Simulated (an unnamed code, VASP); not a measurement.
# Ti2O in VASP and in the unnamed code

POSCAR

```
Ti2O
1.0
    2.9193980238      0.0000000000      0.0000000000
   -1.4596990119      2.5282728524      0.0000000000
    0.0000000000      0.0000000000      4.7130000000
Ti O
2 1
Direct
    0.6666666667      0.3333333333      0.2787400000
    0.3333333333      0.6666666667      0.7212600000
    0.0000000000      0.0000000000      0.0000000000
```

File INCAR.step1:

```
ALGO     = Normal         # electronic algorithm
EDIFF    = 1E-4           # SCF threshold, eV
ENCUT    = 600            # plane-wave cutoff, eV
GGA      = PE             # functional
ISMEAR   = 0              # smearing method
KPAR     = 4            
LASPH    = T              # aspherical terms in the spheres
LCHARG   = F              # write CHGCAR
LREAL    = F              # projectors in reciprocal space
LWAVE    = T              # write WAVECAR
NELM     = 100            # most SCF steps
PREC     = Accurate       # precision mode
SIGMA    = 0.1            # smearing width, eV
```

INCAR.step2

```
ALGO     = Normal         # electronic algorithm
EDIFF    = 1E-6           # SCF threshold, eV
EDIFFG   = -0.01          # ionic threshold
ENCUT    = 600            # plane-wave cutoff, eV
IBRION   = 2              # ionic algorithm
ISIF     = 3              # what is computed and relaxed
ISMEAR   = 0              # smearing method
ISTART   = 1            
KPAR     = 4            
LASPH    = T              # aspherical terms in the spheres
LCHARG   = F              # write CHGCAR
LMIXTAU  = T            
LREAL    = F              # projectors in reciprocal space
LWAVE    = F              # write WAVECAR
METAGGA  = R2SCAN         # meta-GGA
NELM     = 100            # most SCF steps
NSW      = 80             # ionic steps
PREC     = Accurate       # precision mode
SIGMA    = 0.1            # smearing width, eV
```

KPOINTS

```
k-points
0
Gamma
  18 18 10
```

Input for the unnamed code:

```yaml
crystal:
  lattice:
    - [2.9193980238, 0.0, 0.0]
    - [-1.4596990119, 2.5282728524, 0.0]
    - [0.0, 0.0, 4.713]
  atoms:
    - { symbol: Ti, position: [0.6666666667, 0.3333333333, 0.27874] }
    - { symbol: Ti, position: [0.3333333333, 0.6666666667, 0.72126] }
    - { symbol: O, position: [0.0, 0.0, 0.0] }
basis:
  ecutwfc: 500
kpoints:
  mp_grid: { grid: [18, 18, 10] }
hamiltonian:
  xc: r2scan
scf:
  occupations: { method: gaussian, width: 0.1 }
output:
  forces: true
  stress: true
  eigenvalues: true
relax:
  adjacent_minimum: "off"
  f_tol: 0.01
  max_steps: 60
  cell: { stress_tol: 0.05 }
```

Alike in both runs: task relaxation of cell and atoms; functional r2SCAN; k mesh 18 × 18 × 10; occupations gaussian, width 0.1 eV; no spin polarisation.

```csv
,VASP,unnamed code
version,VASP 6.6.1,unnamed code
potentials or method,"VASP PAW PBE potentials, release 64 (Ti_sv, O)","scalar-relativistic, plane waves, PAW"
plane-wave cutoff (eV),600,500
valence electrons in the cell,30,30
```

```csv
,VASP,unnamed code,unnamed code less VASP
"gap on the k mesh at the Fermi level, each at its own relaxed structure (eV)",none,none,-
relaxed volume (Å³/atom),12.16,12.10,-0.058
relaxed length of the cell vector where the two differ most in proportion (Å),4.824,4.813,-0.0114
```

VASP's potentials were made for PBE, not for r2SCAN. A gap of «none» marks a metal or a gap that the smearing closes.

Cost of the runs:

|  | VASP | unnamed code |
| --- | --- | --- |
| wall time | not given | 5.6 min |
| run on | 4 cores (one MPI rank each) | 1 thread |
| processor | virtual AMD Turin | Intel Xeon at 2.5 GHz (Skylake/Cascade Lake) |
| launch command | `mpirun -np 4 vasp_std > vasp.out` | `dft run input.yaml --threads 1 --pin off --max-ram 2560MiB --backend cpu --events-out ev --progress --plain --runs-dir out` |

Each time is that of a single run on a shared host, so it is rough. The unnamed code's time covers its whole relaxation, of 6 steps. The unnamed code was a development build. These times show the scale of the cost.
